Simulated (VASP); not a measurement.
Write the native input for VASP 6.6.1 that does the following.

```
Task                   : single point
Functional             : LDA
Potentials or basis    : VASP PAW LDA potentials, release 64 (Se, V_sv)
Cutoff                 : 520 eV
k mesh                 : 12 × 12 × 1
Occupations            : fermi-dirac, width 0.02 eV
Spin                   : collinear spin, ferromagnetic start
Starting moments       : [0.0, 0.0, 0.0, 0.0, 2.0, 2.0] μB
Dipole correction      : no
Further INCAR settings : ALGO = Normal; EDIFF = 1e-07; NBANDS = 38
```

The structure of VSe2 lies in POSCAR:

```
VSe2
1.0
    3.3550000002      0.0000000000      0.0000000000
   -1.6775000001      2.9055152298      0.0000000000
    0.0000000000      0.0000000000     24.2010000000
Se V
4 2
Direct
    0.3333333333      0.6666666667      0.6805014019
    0.6666666667      0.3333333333      0.5536621722
    0.3333333333      0.6666666667      0.4463378278
    0.6666666667      0.3333333333      0.3194985981
    0.0000000000      0.0000000000      0.6166225965
    0.0000000000      0.0000000000      0.3833774035
```

The input as run:

INCAR

```
ALGO     = Normal         # electronic algorithm
EDIFF    = 1E-7           # SCF threshold, eV
ENCUT    = 520            # plane-wave cutoff, eV
GGA      = CA             # functional
ISIF     = 2              # what is computed and relaxed
ISMEAR   = -1             # smearing method
ISPIN    = 2              # spin polarisation
LASPH    = T              # aspherical terms in the spheres
LCHARG   = F              # write CHGCAR
LMAXMIX  = 4              # l up to which the mixer works
LORBIT   = 11             # projections on sites
LREAL    = F              # projectors in reciprocal space
LWAVE    = F              # write WAVECAR
MAGMOM   = 0 0 0 0 2 2    # initial moments
NBANDS   = 38             # bands
NELM     = 150            # most SCF steps
PREC     = Accurate       # precision mode
SIGMA    = 0.02           # smearing width, eV
```

KPOINTS

```
k-points
0
Gamma
  12 12 1
```

Potentials or basis: VASP PAW LDA potentials, release 64 (Se, V_sv).

Command:

```bash
$ cat potpaw_LDA.64/Se/POTCAR potpaw_LDA.64/V_sv/POTCAR > POTCAR
$ mpirun -np 1 vasp_std > vasp.out
```

It gave:

```json
{
  "Largest force": "0.269 eV/Å",
  "Net moment": "0.87 μB per cell",
  "Site moments": "Se -0.02, -0.01 (each value once); V +0.42 μB",
  "Valence electrons inside the program's atomic spheres": "Se 3.85, 3.86 (each value once); V 11.54"
}
```

Caveat: a moment this small can come from the mesh or the smearing; there is no dipole correction, which matters where the two faces differ.

It took 6.2 min on 1 thread of AMD EPYC 9R45 96-Core Processor (Zen 5), on a shared host, peak memory 0.43 GiB.
